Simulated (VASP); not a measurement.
# Al2O3: single point with PBE

The system is Al2O3, a slab with vacuum.

```xyz
20
Lattice="4.7800 0.0000 0.0000 0.0000 5.1431 0.0000 0.0000 0.0000 19.6338" Properties=species:S:1:pos:R:3 pbc="T T T"
O     0.7779    3.3169    7.0318
O     1.6121    0.7453    7.0318
O     3.3303    2.7336    7.9304
O     3.8397    0.1620    7.9304
O     0.7395    2.0293    9.2127
O     1.6505    4.6008    9.2127
O     3.1295    1.2429   10.4211
O     4.0405    3.8145   10.4211
O     0.9403    0.5386   11.7034
O     1.4497    3.1102   11.7034
O     3.1679    5.0984   12.6020
O     4.0021    2.5269   12.6020
Al    0.1300    1.6453    7.4439
Al    2.2600    4.2168    7.4439
Al   -0.0132    3.8657    8.7189
Al    2.4032    1.2942    8.7189
Al    2.3768    4.5496   10.9149
Al    0.0132    1.9780   10.9149
Al    2.5200    1.6269   12.1899
Al    4.6500    4.1985   12.1899
```

* Program: VASP 6.6.1
* Task: single point
* Functional: PBE
* Potentials or basis: VASP PAW PBE potentials, release 64 (O, Al)
* Cutoff: 520 eV
* k mesh: 6 × 6 × 1
* Occupations: gaussian, width 0.03 eV
* Spin: no spin polarisation

- Largest force: 0.027 eV/Å
- Band gap on the k mesh: 4.01 eV (least direct gap 4.04 eV)

Forces on the atoms (eV/Å):
```
O   -0.005 -0.008 -0.011
O    0.005 -0.008 -0.011
O   -0.006 -0.004  0.000
O    0.006 -0.004  0.000
O   -0.005  0.003  0.008
O    0.005  0.003  0.008
O   -0.005 -0.003 -0.008
O    0.005 -0.003 -0.008
O   -0.006  0.004  0.000
O    0.006  0.004  0.000
O   -0.005  0.008  0.011
O    0.005  0.008  0.011
Al  -0.016 -0.004 -0.022
Al   0.016 -0.004 -0.022
Al  -0.004  0.016  0.018
Al   0.004  0.016  0.018
Al  -0.004 -0.016 -0.018
Al   0.004 -0.016 -0.018
Al  -0.016  0.004  0.022
Al   0.016  0.004  0.022
```

Levels at points of the mesh, in eV from the valence-band top:
| k point | band 44 | band 45 | band 46 | band 47 | band 48 | band 49 | band 50 | band 51 | band 52 | band 53 |
| --- | --- | --- | --- | --- | --- | --- | --- | --- | --- | --- |
| (0.00, 0.00, 0.00) | -0.77 | -0.59 | -0.43 | -0.09 | -0.03 | 4.01 | 4.54 | 6.20 | 6.48 | 6.61 |
| (0.50, 0.00, 0.00) | -0.94 | -0.56 | -0.56 | -0.01 | -0.01 | 5.33 | 5.33 | 5.89 | 5.89 | 7.76 |
| (0.00, 0.50, 0.00) | -0.96 | -0.40 | -0.40 | -0.35 | -0.35 | 5.47 | 5.47 | 5.49 | 5.49 | 7.66 |
| (0.50, 0.50, 0.00) | -0.99 | -0.45 | -0.45 | -0.43 | -0.43 | 5.83 | 5.83 | 5.83 | 5.83 | 8.54 |

Run time: 24 min on 1 thread of Oxide Virtual Turin-like Processor, with other jobs on the host, peak memory 0.65 GiB.
